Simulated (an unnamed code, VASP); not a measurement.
# One calculation of SrMg, two programs

```
Sr Mg
1.0
     3.46283    0.00000    0.00000
     0.00000    3.46283    0.00000
     0.00000    0.00000    3.46283
Sr Mg
1 1
Direct
  0.50000 0.50000 0.50000
  0.00000 0.00000 0.00000
```

Change from the starting cell: volume scaled by 0.7, LAPW.

Alike in both runs: task single point; functional LDA; k mesh 9 × 9 × 9; occupations fermi-dirac, width 0.05 eV; no spin polarisation.

|  | VASP | unnamed code |
| --- | --- | --- |
| version | VASP 6.6.1 | unnamed code |
| potentials or method | VASP PAW LDA potentials, release 64 (Sr_sv, Mg), cutoff 520 eV | all-electron LAPW, scalar-relativistic |

```csv
,VASP,unnamed code,unnamed code less VASP
pressure (GPa),25.9,25.9,-0.01
```

LDA's correlation is that of Perdew and Zunger in VASP and of Perdew and Wang (1992) in the unnamed code. The unnamed code ran all-electron here, and VASP with PAW potentials.

Time and hardware:

- unnamed code: 5.5 s of wall time on 1 thread of an Arm Neoverse V2, started by `dft run input.yaml --threads 1 --pin off --max-ram 2048MiB --backend cpu --events-out ev --progress --plain --runs-dir out`.

Each run was timed once on a host shared with other jobs, which can slow it. A run may also have computed things that aren't shown. The unnamed code was a development build.
